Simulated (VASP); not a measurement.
Here is a VASP 6.6.1 calculation.

File INCAR:

```
SYSTEM = Al4O
PREC     = Accurate       ! precision mode
ENCUT    = 520            ! plane-wave cutoff, eV
EDIFF    = 1E-6           ! SCF threshold, eV
ISMEAR   = 0              ! smearing method
SIGMA    = 0.1            ! smearing width, eV
LREAL    = .FALSE.        ! projectors in reciprocal space
LASPH    = .TRUE.         ! aspherical terms in the spheres
NELM     = 120            ! most SCF steps
ALGO     = Normal         ! electronic algorithm
ISIF     = 2              ! what is computed and relaxed
LWAVE    = .FALSE.        ! write WAVECAR
LCHARG   = .FALSE.        ! write CHGCAR
LDIPOL   = .TRUE.       
IDIPOL   = 3            
DIPOL    = 0.5 0.5 0.342
GGA      = PE             ! functional
NBANDS   = 17             ! bands
GGA_COMPAT= .FALSE.      
NELMDL   = -8
```

KPOINTS

```
regular mesh
0
G
  9 7 1
  0 0 0
```

Contents of POSCAR:

```
Al4O
1.0
    2.8567582918      0.0000000000      0.0000000000
    0.0000000000      4.0400663207      0.0000000000
    0.0000000000      0.0000000000     19.7432786975
Al O
4 1
Direct
    0.5000000000      0.5000000000      0.2026005944
    0.0000000000      0.0000000000      0.2749482105
    0.5000000000      0.5000000000      0.3495466415
    0.0000000000      0.0000000000      0.4175232910
    0.5000000000      0.0000000000      0.4645072532
```

Potentials or basis: VASP PAW PBE potentials, release 64 (Al, O).

Run with:

```bash
$ cat potpaw_PBE.64/Al/POTCAR potpaw_PBE.64/O/POTCAR > POTCAR
$ mpirun -np 1 vasp_std > vasp.out
```

Task: What does it give for the largest force?

Result: 0.703 eV/Å.

Task: Predict the band gap on the k mesh.

Result: Zero (bands 9 and 10 overlap by 0.87 eV).

Forces in eV/Å, atoms in the order of the input:
```
Al   0.000  0.000  0.354
Al   0.000  0.000 -0.134
Al   0.000  0.000 -0.703
Al   0.000  0.000  0.460
O    0.000  0.000  0.022
```

Time and hardware: the PBE single point behind this (5 atoms in its input) took 4 min (wall time) on one MPI rank of Intel Xeon 8481C. The host was shared, so the time is rough.
